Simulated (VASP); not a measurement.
# PtSe2 (P-3m1) in VASP: a series of runs, part 2 of 2

VASP 6.6.1. Earlier steps stand in the parts before.

## Step 4: Single point, r2SCAN (strain +0.030 along x and y, -0.030 along z)

POSCAR reads:

```
PtSe2
1.0
    3.8357206227      0.0000000000      0.0000000000
   -1.9178603114      3.3218315011      0.0000000000
    0.0000000000      0.0000000000      4.9101400000
Pt Se
1 2
Direct
    0.0000000000      0.0000000000      0.0000000000
    0.3333333333      0.6666666667      0.2500000000
    0.6666666667      0.3333333333      0.7500000000
```

INCAR.step1 reads:

```
SYSTEM = PtSe2
PREC = Accurate
ENCUT = 520
ISMEAR = 0
SIGMA = 0.15
LREAL = .FALSE.
LASPH = .TRUE.
NELM = 60
NBANDS = 18
GGA = PE
ALGO = Normal
EDIFF = 1E-4
LWAVE = .TRUE.
LCHARG = .FALSE.
```

INCAR.step2 reads:

```
SYSTEM = PtSe2
PREC = Accurate
ENCUT = 520
EDIFF = 1E-6
ISMEAR = 0
SIGMA = 0.15
LREAL = .FALSE.
LASPH = .TRUE.
NELM = 60
ALGO = Normal
ISIF = 2
LWAVE = .FALSE.
LCHARG = .FALSE.
METAGGA = R2SCAN
LMIXTAU = .TRUE.
NBANDS = 18
ISTART = 1
```

KPOINTS reads:

```
regular mesh
0
G
  12 12 10
  0 0 0
```

On the command line:

```console
$ cat potpaw_PBE.64/Pt/POTCAR potpaw_PBE.64/Se/POTCAR > POTCAR
$ cp INCAR.step1 INCAR
$ mpirun -np 1 vasp_std > vasp.out
$ cp INCAR.step2 INCAR
$ mpirun -np 1 vasp_std > vasp.out
```

It took 12 min on 1 thread of Oxide Virtual Turin-like, shared host; peak memory 0.29 GiB.

Results (log left out):

```
Free energy            : -81.4109 eV
Pressure               : -0.7 GPa
Largest force          : 0.160 eV/Å
Band gap on the k mesh : zero (bands 11 and 12 overlap by 0.51 eV)
```

Forces on the atoms (eV/Å):
```
Pt   0.000  0.000  0.000
Se   0.000  0.000  0.160
Se   0.000  0.000 -0.160
```

Stress tensor (GPa, compression positive):
```
-2.39  0.00  0.00
 0.00 -2.39  0.00
 0.00  0.00  2.55
```

Levels at points of the mesh, in eV from the Fermi level:
```
           k point  band 9  band 10  band 11  band 12  band 13  band 14
(0.00, 0.00, 0.00)   -1.29    -1.29     0.47     1.29     1.29     3.82
(0.50, 0.00, 0.00)   -3.61    -3.59    -3.00     0.62     2.36     4.85
(0.00, 0.00, 0.50)   -1.79    -1.79    -1.77     2.22     2.22     5.27
(0.50, 0.00, 0.50)   -3.27    -3.08    -1.24     0.90     1.32     4.99
```

Caveat: the cell differs from its parent crystal (strain +0.030 along x and y, -0.030 along z); the PAW data sets were made with another functional, which shifts forces and pressure a little; spin-orbit coupling is left out, which moves the levels of the heavy elements.

## Step 5: Single point, r2SCAN (strain +0.030 along x and y, +0.000 along z)

Changes to POSCAR since step 4:

```diff
@@ -4,3 +4,3 @@
    -1.9178603114      3.3218315011      0.0000000000
-    0.0000000000      0.0000000000      4.9101400000
+    0.0000000000      0.0000000000      5.0620000000
 Pt Se
```

INCAR.step1 is that of step 4.

Changes to INCAR.step2 since step 4:

```diff
@@ -3,3 +3,3 @@
 ENCUT = 520
-EDIFF = 1E-6
+EDIFF = 1E-7
 ISMEAR = 0
```

KPOINTS reads:

```
Automatic mesh
0
G
  12 12 10
  0 0 0
```

Potentials or basis: VASP PAW PBE potentials, release 64 (Pt, Se).

On the command line:

```console
$ cat potpaw_PBE.64/Pt/POTCAR potpaw_PBE.64/Se/POTCAR > POTCAR
$ cp INCAR.step1 INCAR
$ mpirun -np 1 vasp_std > vasp.out
$ cp INCAR.step2 INCAR
$ mpirun -np 1 vasp_std > vasp.out
```

OUTCAR:

```text
SYSTEM = PtSe2
   PREC = Accurate
   ENCUT = 520
   EDIFF = 1E-7
   ISMEAR = 0
   LREAL = .FALSE.
   LASPH = .TRUE.
   NELM = 60
   ISIF = 2
   METAGGA = R2SCAN
   ISTART = 1

 ion  position               nearest neighbor table
   1  0.000  0.000  0.000-   2 2.55   3 2.55   3 2.55   2 2.55   3 2.55   2 2.55
   2  0.333  0.667  0.250-   1 2.55   1 2.55   1 2.55
   3  0.667  0.333  0.750-   1 2.55   1 2.55   1 2.55

  LATTYP: Found a hexagonal cell.
 ALAT       =     3.8357206227
 C/A-ratio  =     1.3196998681
[... 698 lines left out ...]

  FORCE on cell =-STRESS in cart. coord.  units (eV):
  Direction    XX          YY          ZZ          XY          YZ          ZX
  --------------------------------------------------------------------------------------
  -------------------------------------------------------------------------------------
  Total       -1.9131860     -1.9131860     -0.2026914      0.0000000     -0.0000000     -0.0000000
  in kB      -47.5248853    -47.5248853     -5.0349979      0.0000000     -0.0000000     -0.0000000
  external PRESSURE =     -33.3615895 kB  Pullay stress =       0.0000000 kB

 VOLUME and BASIS-vectors are now :
 -----------------------------------------------------------------------------
  energy-cutoff  :      520.00
  volume of cell :       64.50
      direct lattice vectors                 reciprocal lattice vectors
     3.835720623  0.000000000  0.000000000     0.260707204  0.150519375  0.000000000
    -1.917860311  3.321831501  0.000000000     0.000000000  0.301038749  0.000000000
     0.000000000  0.000000000  5.062000000     0.000000000  0.000000000  0.197550375

 POSITION                                       TOTAL-FORCE (eV/Angst)
 -----------------------------------------------------------------------------------
      0.00000      0.00000      0.00000        -0.000000      0.000000      0.000000
     -0.00000      2.21455      1.26550        -0.000000     -0.000000     -0.220900
      1.91786      1.10728      3.79650         0.000000      0.000000      0.220900
 -----------------------------------------------------------------------------------
    total drift:                                0.000000      0.000000     -0.000000

  FREE ENERGIE OF THE ION-ELECTRON SYSTEM (eV)
  ---------------------------------------------------
  free  energy   TOTEN  =       -81.4234092888 eV

  energy  without entropy=      -81.4175473427  energy(sigma->0) =      -81.42047832
```

OUTCAR.step1:

```text
SYSTEM = PtSe2
   PREC = Accurate
   ENCUT = 520
   ISMEAR = 0
   LREAL = .FALSE.
   LASPH = .TRUE.
[... 730 lines left out ...]
      0.00000      0.00000      0.00000        -0.000000      0.000000      0.000000
     -0.00000      2.21455      1.26550         0.000000      0.000000     -0.051330
      1.91786      1.10728      3.79650        -0.000000     -0.000000      0.051330
 -----------------------------------------------------------------------------------
    total drift:                                0.000000      0.000000     -0.000000

  FREE ENERGIE OF THE ION-ELECTRON SYSTEM (eV)
  ---------------------------------------------------
  free  energy   TOTEN  =       -14.2547233768 eV

  energy  without entropy=      -14.2469707564  energy(sigma->0) =      -14.25084707
```

Wall time 14 min (1 thread of Oxide Virtual Turin-like, shared host); peak memory 0.29 GiB.

What came out:

```yaml
Free_energy: -81.4234 eV
Pressure: -3.3 GPa
Largest_force: 0.221 eV/Å
Band_gap_on_the_k_mesh: zero (bands 11 and 12 overlap by 0.38 eV)
```

Forces on the atoms (eV/Å):
```
Pt   0.000  0.000  0.000
Se   0.000  0.000 -0.221
Se   0.000  0.000  0.221
```

Stress tensor (GPa, compression positive):
```
-4.75  0.00  0.00
 0.00 -4.75  0.00
 0.00  0.00 -0.50
```

Levels at points of the mesh, in eV from the Fermi level:
| k point | band 8 | band 9 | band 10 | band 11 | band 12 | band 13 | band 14 | band 15 |
| --- | --- | --- | --- | --- | --- | --- | --- | --- |
| (0.00, 0.00, 0.00) | -2.53 | -1.20 | -1.20 | 0.38 | 1.32 | 1.32 | 4.01 | 4.19 |
| (0.50, 0.00, 0.00) | -3.54 | -3.52 | -3.45 | -2.96 | 0.64 | 2.23 | 4.81 | 6.37 |
| (0.00, 0.00, 0.50) | -2.78 | -1.80 | -1.65 | -1.65 | 2.14 | 2.14 | 5.24 | 6.24 |
| (0.50, 0.00, 0.50) | -3.48 | -3.21 | -2.90 | -1.31 | 0.93 | 1.33 | 4.75 | 5.32 |

Caveat: the cell differs from its parent crystal (strain +0.030 along x and y, +0.000 along z); the cell stands under tension; the PAW data sets were made with another functional, which shifts forces and pressure a little; spin-orbit coupling is left out, which moves the levels of the heavy elements.

## Step 6: Summary

| cell | gap on the mesh (eV) | pressure (GPa) | largest force (eV/Å) |
| --- | --- | --- | --- |
| a = 3.724, b = 3.724, c = 4.910 Å, angles 90.0, 90.0, 120.0°, 3 atoms | none | 8.6 | 0.84 |
| a = 3.724, b = 3.724, c = 5.214 Å, angles 90.0, 90.0, 120.0°, 3 atoms | none | 1.8 | 0.06 |
| a = 3.836, b = 3.836, c = 4.910 Å, angles 90.0, 90.0, 120.0°, 3 atoms | none | -0.7 | 0.16 |
| a = 3.836, b = 3.836, c = 5.062 Å, angles 90.0, 90.0, 120.0°, 3 atoms | none | -3.3 | 0.22 |

Alike in all rows: task single point; level r2SCAN; potentials or basis VASP PAW PBE potentials, release 64 (Pt, Se); no spin polarisation; k mesh 12 × 12 × 10; cutoff (eV) 520; smearing gaussian 0.15 eV.

Caveats: the PAW data sets were made with another functional, which shifts forces and pressure a little; spin-orbit coupling is left out, which moves the levels of the heavy elements; the cell stands under pressure (at least some runs); the cell stands under tension (at least some runs).

Total energies depend on the potentials used, so only differences within one code and one set of settings carry meaning.
